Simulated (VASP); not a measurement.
Runs of VASP 6.6.1 on Mn. The structure is that of space group P6_3/mmc (No. 194), or close to it. The cells are those of the table. 

```csv
task,potentials or basis,cell,k mesh,cutoff (eV),second run,gap on the mesh (eV),pressure (GPa)
relaxation of cell and atoms,"VASP PAW PBE potentials, release 64 (Mn_pv)","relaxed from a = 2.668, b = 2.668, c = 4.223 Å, angles 90.0, 90.0, 120.0°, 2 atoms",12 × 12 × 6,600,-,none,0.0
single point,"VASP PAW PBE potentials, release 64 (Mn_pv)","a = 2.479, b = 2.479, c = 4.025 Å, angles 90.0, 90.0, 120.0°, 2 atoms",12 × 12 × 6,520,-,none,(a)
single point,"VASP PAW PBE potentials, release 64 (Mn_sv)","a = 2.479, b = 2.479, c = 4.025 Å, angles 90.0, 90.0, 120.0°, 2 atoms",12 × 12 × 6,600,valence_matched,none,-3.6
single point,"VASP PAW PBE potentials, release 64 (Mn_pv)","a = 2.481, b = 2.481, c = 4.016 Å, angles 90.0, 90.0, 120.0°, 2 atoms",18 × 18 × 10,520,-,none,-0.1
```

Alike in all rows: level PBE; no spin polarisation; smearing gaussian 0.1 eV.

Estimate the missing entries.

(a) -0.2.

Caveats: the run has no spin polarisation.

A gap of «none» marks levels without a gap at the run's occupations.

The runs don't all hold the same shells in valence.

Wall-clock times with 2 atoms in the input: PBE single point (3 runs), 14 to 35 s each; PBE cell relaxation, 4 min. They ran on one MPI rank of AMD EPYC 9R45 (Zen 5) or Intel Xeon Platinum 8375C (Ice Lake). Launch command: `mpirun -np 1 vasp_std > vasp.out`. This isn't a like-for-like benchmark. The hosts were shared with other jobs.
